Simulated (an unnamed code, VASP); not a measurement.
## TaN in VASP and in the unnamed code

```
Ta N
1.0
     2.92387    0.00000    0.00000
    -1.46193    2.53215    0.00000
     0.00000    0.00000    2.87049
Ta N
1 1
Direct
  0.00000 0.00000 0.50000
  0.66667 0.33333 0.00000
```

Alike in both runs: task single point; functional PBEsol; k mesh 18 × 18 × 14; occupations gaussian, width 0.1 eV; non-collinear spin, spin-orbit coupling.

|  | VASP | unnamed code |
| --- | --- | --- |
| version | VASP 6.6.1 | unnamed code |
| potentials or method | VASP PAW PBE potentials, release 64 (Ta_pv, N) | plane waves, PAW |
| plane-wave cutoff (eV) | 600 | 420 |
| valence electrons in the cell | 16 | 18 |

|  | VASP | unnamed code | unnamed code less VASP |
| --- | --- | --- | --- |
| pressure (GPa) | 1.2 | -0.3 | -1.50 |
| traceless stress, the component that is largest in VASP (GPa) | 0.05 | -0.13 | -0.182 |

VASP's potentials were made for PBE, not for PBEsol, and the unnamed code warns of the same on its side. The functional is the same, so the differences come from potentials, cutoffs and numerics. VASP's potentials hold 16 valence electrons a cell and the unnamed code's 18, so a difference there can come from the potentials and not from the codes.

Cost of the runs:

- unnamed code: 4.1 s of wall time on 2 threads of an AMD EPYC 9R45 (Zen 5), started by `dft run input.yaml --threads 2 --pin off --max-ram 5120MiB --backend cpu --events-out ev --progress --plain --runs-dir out`.

Each run was timed once on a host shared with other jobs, which can slow it. A run may also have computed things that aren't shown. The unnamed code was a development build. These times show the scale of the cost.
